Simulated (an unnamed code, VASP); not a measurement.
**Ta4H3: VASP beside the unnamed code**

```xyz
7
Lattice="4.8916 0.0000 0.0000 0.0000 4.8916 0.0000 0.0000 0.0000 4.8916" Properties=species:S:1:pos:R:3 pbc="T T T"
Ta    2.4458    2.4458    2.4458
Ta    0.0000    2.4458    2.4458
Ta    2.4458    0.0000    2.4458
Ta    2.4458    2.4458    0.0000
H     2.4458    0.0000    0.0000
H     0.0000    2.4458    0.0000
H     0.0000    0.0000    2.4458
```

Alike in both runs: functional PBE; k mesh 4 × 4 × 4; occupations gaussian, width 0.2 eV; no spin polarisation.

The unnamed code relaxed the structure, and its values are those at the end. VASP's run is a single point on that final structure, the one shown.

```csv
,VASP,unnamed code
version,VASP 6.6.1,unnamed code
potentials or method,"VASP PAW PBE potentials, release 64 (Ta_pv, H)","scalar-relativistic, plane waves, PAW"
plane-wave cutoff (eV),500,420
valence electrons in the cell,47,55
```

|  | VASP | unnamed code | unnamed code less VASP |
| --- | --- | --- | --- |
| gap on the k mesh at the Fermi level (eV) | none | none | - |
| pressure (GPa) | -0.2 | -0.4 | -0.20 |

A gap of «none» marks a metal or a gap that the smearing closes. VASP's potentials hold 47 valence electrons a cell and the unnamed code's 55, so a difference there can come from the potentials and not from the codes.

Neither program's run includes spin-orbit coupling.

Cost of the runs:

- unnamed code: 7.5 s of wall time on 1 thread of an Intel Xeon Platinum 8488C (Sapphire Rapids), started by `dft run input.yaml --threads 1 --pin off --max-ram 2560MiB --backend cpu --events-out ev --progress --plain --runs-dir out`.

Each time is that of a single run on a shared host, so it is rough. The unnamed code's time covers its whole relaxation, of 4 steps. The unnamed code was a development build.
